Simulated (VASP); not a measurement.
# BeCd3S4 (P-3m1) in VASP: single point with PBE

Aim: the single point of BeCd3S4 with PBE.

Everything below comes from runs of VASP 6.6.1. Logs are shortened: lines on timing, memory, paths and dates and some standing lists are left out, and cuts for length are marked.

**1. The cell of the first run**

The structure is trigonal, space group P-3m1 (No. 164). Conventional cell: a = 3.725 Å, b = 3.725 Å, c = 12.529 Å, α = 90.00°, β = 90.00°, γ = 120.00°. Within 3.3 Å of Be (site symmetry -3m) lie 6 S at 2.47 Å and 2 Cd at 2.94 Å. Cd (site symmetry -3m) has 6 S at 2.72 Å and 8 Cd at 3.33 to 3.73 Å within 3.8 Å. Cd (site symmetry 3m) has 6 S at 2.72 to 2.76 Å and 1 Be at 2.94 Å and 7 Cd at 3.33 to 3.73 Å within 3.8 Å. Within 3.3 Å of S (site symmetry 3m) lie 3 Be at 2.47 Å and 3 Cd at 2.76 Å and 3 S at 3.24 Å. S (site symmetry 3m) has 6 Cd at 2.72 Å and 6 S at 3.73 Å within 3.8 Å.

The cell was generated, and may not be a known phase.

**2. Single point, PBE**

The input, INCAR:

```
SYSTEM = BeCd3S4
  PREC = Accurate
  ENCUT = 600
  EDIFF = 1E-6
  ISMEAR = 0
  SIGMA = 0.15
  LREAL = .False.
  LASPH = .True.
  NELM = 120
  ALGO = Normal
  ISIF = 2
  LWAVE = .False.
  LCHARG = .False.
  GGA = PE
  NBANDS = 41
  GGA_COMPAT = .False.
```

The input, KPOINTS:

```
regular mesh
0
Gamma
  4 4 1
  0 0 0
```

The input, POSCAR:

```
BeCd3S4
1.0
    3.7251104209     -0.0000000030      0.0000000000
   -1.8625552079      3.2260402579      0.0000000000
    0.0000000000      0.0000000000     12.5287510567
Be Cd S
1 3 4
Direct
    0.0000000000      0.0000000000      0.0000000000
    0.0000000000      0.0000000000      0.5000000000
    0.0000000000      0.0000000000      0.2345605957
    0.0000000000      0.0000000000      0.7654394043
    0.3333333333      0.6666666667      0.9031494171
    0.3333333333      0.6666666667      0.3675529563
    0.6666666667      0.3333333333      0.0968505829
    0.6666666667      0.3333333333      0.6324470437
```

Potentials or basis: VASP PAW PBE potentials, release 64 (Be, Cd, S).

Run with:

```console
$ cat potpaw_PBE.64/Be/POTCAR potpaw_PBE.64/Cd/POTCAR potpaw_PBE.64/S/POTCAR > POTCAR
$ mpirun -np 1 vasp_std > vasp.out
```

OUTCAR:

```text
SYSTEM = BeCd3S4
   PREC = Accurate
   ENCUT = 600
   EDIFF = 1E-6
   ISMEAR = 0
   LREAL = .False.
   LASPH = .True.
   NELM = 120
   ISIF = 2
   GGA = PE

 ion  position               nearest neighbor table
   1  0.000  0.000  0.000-   5 2.47   7 2.47   7 2.47   5 2.47   7 2.47   5 2.47   3 2.94   4 2.94

   2  0.000  0.000  0.500-   6 2.72   8 2.72   8 2.72   6 2.72   8 2.72   6 2.72   3 3.33   4 3.33

   3  0.000  0.000  0.235-   6 2.72   6 2.72   6 2.72   7 2.76   7 2.76   7 2.76   1 2.94   2 3.33

   4  0.000  0.000  0.765-   8 2.72   8 2.72   8 2.72   5 2.76   5 2.76   5 2.76   1 2.94   2 3.33

   5  0.333  0.667  0.903-   1 2.47   1 2.47   1 2.47   4 2.76   4 2.76   4 2.76
   6  0.333  0.667  0.368-   2 2.72   2 2.72   2 2.72   3 2.72   3 2.72   3 2.72
   7  0.667  0.333  0.097-   1 2.47   1 2.47   1 2.47   3 2.76   3 2.76   3 2.76
   8  0.667  0.333  0.632-   2 2.72   2 2.72   2 2.72   4 2.72   4 2.72   4 2.72

  LATTYP: Found a hexagonal cell.
 ALAT       =     3.7251104209
 C/A-ratio  =     3.3633234028

  Lattice vectors:

 A1 = (   3.7251104209,  -0.0000000030,   0.0000000000)
 A2 = (  -1.8625552079,   3.2260402579,   0.0000000000)
 A3 = (   0.0000000000,   0.0000000000,  12.5287510567)

Analysis of symmetry for initial positions (statically):
=====================================================================
 Subroutine PRICEL returns:
 Original cell was already a primitive cell.

 Routine SETGRP: Setting up the symmetry group for a
 hexagonal supercell.

 Subroutine GETGRP returns: Found 12 space group operations
 (whereof 12 operations were pure point group operations)
 out of a pool of 24 trial point group operations.

The static configuration has the point symmetry D_3d.

Analysis of symmetry for dynamics (positions and initial velocities):
=====================================================================
 Subroutine PRICEL returns:
 Original cell was already a primitive cell.

 Routine SETGRP: Setting up the symmetry group for a
 hexagonal supercell.

 Subroutine GETGRP returns: Found 12 space group operations
 (whereof 12 operations were pure point group operations)
 out of a pool of 24 trial point group operations.

The dynamic configuration has the point symmetry D_3d.

 Subroutine INISYM returns: Found 12 space group operations
 (whereof 12 operations are pure point group operations),
[... 90 lines left out ...]
   NSW    =      0    number of steps for IOM
   IBRION =     -1    ionic relax: 0-MD 1-quasi-New 2-CG
   NFREE  =      0    steps in history (QN), initial steepest desc. (CG)
   ISIF   =      2    stress and relaxation
   ISYM   =      2    0-nonsym 1-usesym 2-fastsym
   POTIM  = 0.5000    time-step for ionic-motion
   TEBEG  =    0.0;   TEEND  =   0.0 temperature during run
   PSTRESS=    0.0 pullay stress
   NELECT =      62.0000    total number of electrons
   NUPDOWN=      -1.0000    fix difference up-down
   EMIN   =  10.00;   EMAX   =-10.00  energy-range for DOS
   EFERMI =   0.00;   METHOD = LEGACY
   ISMEAR =     0;   SIGMA  =   0.15  broadening in eV -4-tet -1-fermi 0-gaus
   EFERMI_NEDOS =   21; number of points for ismear=-14 and -15
   IALGO  =     38    algorithm
   IMIX   =      4    mixing-type and parameters
     AMIX     =   0.40;   BMIX     =  1.00
     AMIX_MAG =   1.60;   BMIX_MAG =  1.00
  volume/ion in A,a.u.               =      18.82       127.01
  Fermi-wavevector in a.u.,A,eV,Ry     =   1.217960  2.301611 20.183256  1.483427
  Thomas-Fermi vector in A             =   2.353263
   LORBIT       =      0    0 simple, 1 ext, 2 COOP (PROOUT), +10 PAW based schemes
   GGA     = PE    functional components
   LHFCALC =     F    Hartree Fock is set to
   AEXX    =    0.0000 exact exchange contribution
   IVDW    =     0    specifies the selected vdW correction
   LEPSILON=     F    determine dielectric tensor
   LRPA    =     F    only Hartree local field effects (RPA)
 non-spin polarized calculation
 Gauss-broadening in eV      SIGMA  =   0.15
  energy-cutoff  :      600.00
  volume of cell :      150.56
 maximum number of plane-waves:      5061
 NGX is ok and might be reduce to    30

 number of electron      62.0000000 magnetization

 Free energy of the ion-electron system (eV)
  ---------------------------------------------------
  ext. energy  EPLUGINS =         0.00000000
  ---------------------------------------------------
  free energy    TOTEN  =       -25.56624179 eV

  energy without entropy =      -25.56624173  energy(sigma->0) =      -25.56624176

 E-fermi :   3.9953     XC(G=0): -10.3430

 val. band max:        3.4540015929   @ k =   0.0000   0.0000   0.0000
 cond. band min:       4.5172333228   @ k =   0.0000   0.0000   0.0000
 fundamental gap:      1.0632317299
 Fermi energy:         3.9953138869

 k-point     1 :       0.0000    0.0000    0.0000
  band No.  band energies     occupation
      1      -9.7901      2.00000
      2      -9.2732      2.00000
      3      -9.0016      2.00000
      4      -8.3078      2.00000
      5      -4.6426      2.00000
      6      -4.6113      2.00000
[... 165 lines left out ...]
     40       9.6523      0.00000
     41      10.5259      0.00000

------------------------ aborting loop because EDIFF is reached ----------------------------------------

  FORCE on cell =-STRESS in cart. coord.  units (eV):
  Direction    XX          YY          ZZ          XY          YZ          ZX
  --------------------------------------------------------------------------------------
  -------------------------------------------------------------------------------------
  Total        0.4047961      0.4047961      0.4530992     -0.0000000      0.0000000      0.0000000
  in kB        4.3075489      4.3075489      4.8215552     -0.0000000      0.0000000      0.0000000
  external PRESSURE =       4.4788844 kB  Pullay stress =       0.0000000 kB

 VOLUME and BASIS-vectors are now :
 -----------------------------------------------------------------------------
  energy-cutoff  :      600.00
  volume of cell :      150.56
      direct lattice vectors                 reciprocal lattice vectors
     3.725110421 -0.000000003  0.000000000     0.268448418  0.154988766  0.000000000
    -1.862555208  3.226040258  0.000000000     0.000000000  0.309977533  0.000000000
     0.000000000  0.000000000 12.528751057     0.000000000  0.000000000  0.079816415

 POSITION                                       TOTAL-FORCE (eV/Angst)
 -----------------------------------------------------------------------------------
      0.00000      0.00000      0.00000        -0.000000      0.000000      0.000000
      0.00000      0.00000      6.26438        -0.000000      0.000000      0.000000
      0.00000      0.00000      2.93875        -0.000000      0.000000     -0.010418
      0.00000      0.00000      9.59000         0.000000     -0.000000      0.010418
      0.00000      2.15069     11.31533         0.000000      0.000000      0.036347
      0.00000      2.15069      4.60498        -0.000000      0.000000     -0.050611
      1.86256      1.07535      1.21342        -0.000000      0.000000     -0.036347
      1.86256      1.07535      7.92377         0.000000     -0.000000      0.050611
 -----------------------------------------------------------------------------------
    total drift:                                0.000000      0.000000      0.000000

  FREE ENERGIE OF THE ION-ELECTRON SYSTEM (eV)
  ---------------------------------------------------
  free  energy   TOTEN  =       -25.5662417875 eV

  energy  without entropy=      -25.5662417275  energy(sigma->0) =      -25.56624176
```

OSZICAR:

```text
N       E                     dE             d eps       ncg     rms          rms(c)
DAV:   1     0.463612972038E+03    0.46361E+03   -0.32682E+04   328   0.158E+03
DAV:   2     0.484846677068E+01   -0.45876E+03   -0.43447E+03   364   0.361E+02
DAV:   3    -0.271116194320E+02   -0.31960E+02   -0.31465E+02   400   0.938E+01
DAV:   4    -0.276657502248E+02   -0.55413E+00   -0.55336E+00   399   0.127E+01
DAV:   5    -0.276766451774E+02   -0.10895E-01   -0.10893E-01   400   0.167E+00    0.146E+01
DAV:   6    -0.256319748495E+02    0.20447E+01   -0.39215E+00   414   0.173E+01    0.123E+01
DAV:   7    -0.255828545152E+02    0.49120E-01   -0.17635E+00   399   0.608E+00    0.542E+00
DAV:   8    -0.255684503098E+02    0.14404E-01   -0.25249E-01   366   0.405E+00    0.103E+00
DAV:   9    -0.255666937248E+02    0.17566E-02   -0.32374E-02   368   0.182E+00    0.246E-01
DAV:  10    -0.255661441620E+02    0.54956E-03   -0.23534E-03   383   0.421E-01    0.103E-01
DAV:  11    -0.255661919005E+02   -0.47739E-04   -0.59881E-04   376   0.123E-01    0.726E-02
DAV:  12    -0.255662342058E+02   -0.42305E-04   -0.74923E-05   399   0.488E-02    0.373E-02
DAV:  13    -0.255662414950E+02   -0.72892E-05   -0.25861E-05   360   0.254E-02    0.112E-02
DAV:  14    -0.255662417875E+02   -0.29254E-06   -0.17293E-06   326   0.720E-03
   1 F= -.25566242E+02 E0= -.25566242E+02  d E =-.599872E-07
```

stdout:

```text
POSCAR found type information on POSCAR BeCdS
 POSCAR found :  3 types and       8 ions
 scaLAPACK will be used
 LDA part: xc-table for (Slater+PW92), standard interpolation
 POSCAR, INCAR and KPOINTS ok, starting setup
 FFT: planning ... GRIDC
 FFT: planning ... GRID_SOFT
 FFT: planning ... GRID
 WAVECAR not read
 entering main loop
```

Run time: 52 s. Hardware: 1 thread of Intel Xeon 8481C, shared host; peak memory 0.28 GiB.

Results:

```
Free energy            : -25.5662 eV
Pressure               : 0.4 GPa
Largest force          : 0.051 eV/Å
Band gap on the k mesh : 1.06 eV
```

Forces in eV/Å, atoms in the order of the input:
```
Be   0.000  0.000  0.000
Cd   0.000  0.000  0.000
Cd   0.000  0.000 -0.010
Cd   0.000  0.000  0.010
S    0.000  0.000  0.036
S    0.000  0.000 -0.051
S    0.000  0.000 -0.036
S    0.000  0.000  0.051
```

Caveat: the k points lie up to 0.50 Å⁻¹ apart.
